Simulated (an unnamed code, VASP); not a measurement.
## Two plane-wave programs on Mg

The input INCAR:

```
SYSTEM = Mg
PREC = Accurate
ENCUT = 600
EDIFF = 1E-7
ISMEAR = -1
SIGMA = 0.1
LREAL = .False.
LASPH = .True.
NELM = 120
ALGO = Normal
ISIF = 3
LWAVE = .False.
LCHARG = .False.
GGA = CA
IBRION = 2
NSW = 60
EDIFFG = -0.005
GGA_COMPAT = .False.
NELMIN = 4
```

File KPOINTS:

```
regular mesh
0
Gamma
  15 15 15
  0 0 0
```

POSCAR

```
Mg
1.0
    0.0000000000      2.2106235486      2.2106235486
    2.2106235486      0.0000000000      2.2106235486
    2.2106235486      2.2106235486      0.0000000000
Mg
1
Direct
    0.0000000000      0.0000000000      0.0000000000
```

Input for the unnamed code:

```yaml
crystal:
  lattice:
    - [0.0, 2.2106235486, 2.2106235486]
    - [2.2106235486, 0.0, 2.2106235486]
    - [2.2106235486, 2.2106235486, 0.0]
  atoms:
    - { symbol: Mg, position: [0.0, 0.0, 0.0] }
kpoints:
  mp_grid: { grid: [15, 15, 15] }
scf:
  occupations: { method: fermi_dirac, width: 0.1 }
hamiltonian:
  xc: lda
  pseudopotentials: { kind: paw }
output:
  forces: true
  stress: true
relax:
  f_tol: 0.005
  max_steps: 40
  cell: {}
```

Alike in both runs: task relaxation of cell and atoms; functional LDA; k mesh 15 × 15 × 15; occupations fermi-dirac, width 0.1 eV; no spin polarisation.

|  | VASP | unnamed code |
| --- | --- | --- |
| version | VASP 6.6.1 | unnamed code |
| potentials or method | VASP PAW LDA potentials, release 64 (Mg) | PAW with the unnamed code's default frozen-core files, scalar-relativistic |
| plane-wave cutoff (eV) | 600 | 420 |
| valence electrons in the cell | 2 | 10 |

|  | VASP | unnamed code | unnamed code less VASP |
| --- | --- | --- | --- |
| relaxed volume (Å³/atom) | 21.61 | 21.78 | +0.179 |
| relaxed length of the cell vector where the two differ most in proportion (Å) | 3.126 | 3.135 | +0.0086 |

LDA's correlation is that of Perdew and Zunger in VASP and of Perdew and Wang (1992) in the unnamed code. VASP's potentials hold 2 valence electrons a cell and the unnamed code's 10, so a difference there can come from the potentials and not from the codes.

Noted on VASP's run: the relaxation stopped at its first step, so nothing moved.

Time and hardware:

|  | unnamed code | VASP |
| --- | --- | --- |
| wall time | 3.8 s | not given |
| run on | 1 thread | 1 core |
| processor | Intel Xeon Platinum 8375C (Ice Lake) | Intel Xeon 8259CL |
| launch command | `dft run input.yaml --threads 1 --pin off --max-ram 3584MiB --backend cpu --events-out ev --progress --plain --runs-dir out` | `mpirun -np 1 vasp_std > vasp.out` |

Each run was timed once on a shared host, so it is rough. The unnamed code's time covers its whole relaxation, of 4 steps. The unnamed code was a development build. These times show the scale of the cost.
